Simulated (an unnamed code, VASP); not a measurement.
# Sc: VASP beside the unnamed code

File INCAR:

```
SYSTEM = Sc
  ALGO = Normal
  EDIFF = 1E-6
  ENCUT = 500
  GGA = PE
  GGA_COMPAT = .False.
  ISIF = 2
  ISMEAR = 0
  LASPH = .True.
  LCHARG = .False.
  LREAL = .False.
  LWAVE = .False.
  NBANDS = 12
  NELM = 120
  PREC = Accurate
  SIGMA = 0.05
```

Contents of KPOINTS:

```
k-points
0
Gamma
  8 8 8
  0 0 0
```

Contents of POSCAR:

```
Sc
1.0
   -1.8364908376      1.8364908376      1.8364908376
    1.8364908376     -1.8364908376      1.8364908376
    1.8364908376      1.8364908376     -1.8364908376
Sc
1
Direct
    0.0000000000      0.0000000000      0.0000000000
```

Input for the unnamed code:

```yaml
crystal:
  lattice:
    - [-1.8364908376, 1.8364908376, 1.8364908376]
    - [1.8364908376, -1.8364908376, 1.8364908376]
    - [1.8364908376, 1.8364908376, -1.8364908376]
  atoms:
    - { symbol: Sc, position: [0.0, 0.0, 0.0] }
basis:
  ecutwfc: 420
  ecutrho_ratio: 4
kpoints:
  mp_grid: { grid: [8, 8, 8] }
hamiltonian:
  xc: pbe
scf:
  occupations: { method: gaussian, width: 0.05 }
output:
  forces: true
  stress: true
  eigenvalues: true
```

Alike in both runs: task single point; functional PBE; k mesh 8 × 8 × 8; occupations gaussian, width 0.05 eV; no spin polarisation.

|  | VASP | unnamed code |
| --- | --- | --- |
| version | VASP 6.6.1 | unnamed code |
| potentials or method | VASP PAW PBE potentials, release 64 (Sc_sv) | scalar-relativistic, plane waves, PAW |
| plane-wave cutoff (eV) | 500 | 420 |
| valence electrons in the cell | 11 | 11 |

|  | VASP | unnamed code | unnamed code less VASP |
| --- | --- | --- | --- |
| pressure (GPa) | 0.0 | 0.0 | -0.01 |
